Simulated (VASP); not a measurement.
Here is a VASP 6.6.1 calculation.

The input INCAR:

```
SYSTEM = TaS2
  PREC = Accurate
  ENCUT = 400
  EDIFF = 1E-6
  ISMEAR = 0
  SIGMA = 0.04
  LREAL = .False.
  LASPH = .True.
  NELM = 120
  ALGO = Normal
  ISIF = 2
  LWAVE = .False.
  LCHARG = .False.
  LDIPOL = .True.
  IDIPOL = 3
  DIPOL = 0.5 0.5 0.376
  GGA = PS
  IVDW = 13
  NBANDS = 18
  GGA_COMPAT = .False.
  NELMDL = -8
```

File KPOINTS:

```
regular mesh
0
Gamma
  12 12 1
  0 0 0
```

The input POSCAR:

```
TaS2
1.0
    3.2376258951      0.0000000000      0.0000000000
   -1.6188129476      2.8038662731      0.0000000000
    0.0000000000      0.0000000000     24.5200000000
S Ta
2 1
Direct
    0.6666666667      0.3333333333      0.3118412616
    0.6666666667      0.3333333333      0.4403434460
    0.3333333333      0.6666666667      0.3762068851
```

Potentials or basis: VASP PAW PBE potentials, release 64 (S, Ta_pv).

Command:

```console
$ cat potpaw_PBE.64/S/POTCAR potpaw_PBE.64/Ta_pv/POTCAR > POTCAR
$ mpirun -np 1 vasp_std > vasp.out
```

**Question.** Predict the largest force.

**Answer.** 0.072 eV/Å.

**Question.** What does it give for the dispersion energy per atom?

**Answer.** -0.127 eV.

Forces in eV/Å, atoms in the order of the input:
```
S    0.000  0.000  0.027
S    0.000  0.000  0.045
Ta   0.000  0.000 -0.072
```

Caveat: the PAW data sets were made with another functional, which shifts forces and pressure a little.

Run time: the PBEsol+D4 single point behind this (3 atoms in its input) took 15 min of wall time on one MPI rank of AMD EPYC 7R13 (Zen 3). The host was shared with other jobs.
